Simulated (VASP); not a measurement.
# GaP (gw): single point with PBEsol

The system is GaP (gw).

```
CELL_PARAMETERS angstrom
0.02138 2.71362 2.69224
2.71362 0.02138 2.69224
2.73500 2.73500 0.00000
ATOMIC_POSITIONS crystal
Ga 0.00119 0.00119 0.99881
P 0.24881 0.24881 0.25119
```

```json
{
  "Program": "VASP 6.6.1",
  "Task": "single point",
  "Functional": "PBEsol",
  "Potentials or basis": "VASP PAW PBE potentials, release 64 (Ga_d, P)",
  "Cutoff": "500 eV",
  "k mesh": "4 × 4 × 4",
  "Occupations": "gaussian, width 0.01 eV",
  "Spin": "no spin polarisation",
  "Dipole correction": "no",
  "Further INCAR settings": "ALGO = Normal; EDIFF = 1e-06; NBANDS = 16"
}
```

| Property | Result |
| --- | --- |
| Pressure | 1.6 GPa |
| Largest force | 0.009 eV/Å |
| Band gap on the k mesh | 1.29 eV, indirect (least direct gap 1.85 eV) |

Forces on the atoms (eV/Å):
```
Ga   0.000  0.000 -0.009
P    0.000  0.000  0.009
```

Stress tensor (GPa, compression positive):
```
 1.43 -1.05  0.00
-1.05  1.43  0.00
 0.00  0.00  2.00
```

Levels at points of the mesh, in eV from the valence-band top:
```tsv
k point	band 7	band 8	band 9	band 10	band 11	band 12
(0.00, 0.00, 0.00)	-0.13	-0.02	0.00	1.85	3.65	3.74
(0.50, 0.00, 0.00)	-6.87	-1.32	-1.20	1.49	4.47	4.58
(0.50, 0.50, 0.00)	-6.95	-2.99	-2.79	1.29	1.63	10.59
(0.00, 0.00, 0.50)	-6.91	-1.18	-1.17	1.66	4.60	4.61
(0.50, 0.00, 0.50)	-7.00	-2.83	-2.83	1.41	1.64	10.59
```

Run time: 7 s on 1 thread of Intel(R) Xeon(R) 6975P-C (Granite Rapids) (shared host), peak memory 0.15 GiB.

Caveat: the k points lie up to 0.51 Å⁻¹ apart; the PAW data sets were made with another functional, which shifts forces and pressure a little. Expect the measured gap to be larger: semilocal functionals such as PBEsol lack the derivative discontinuity.
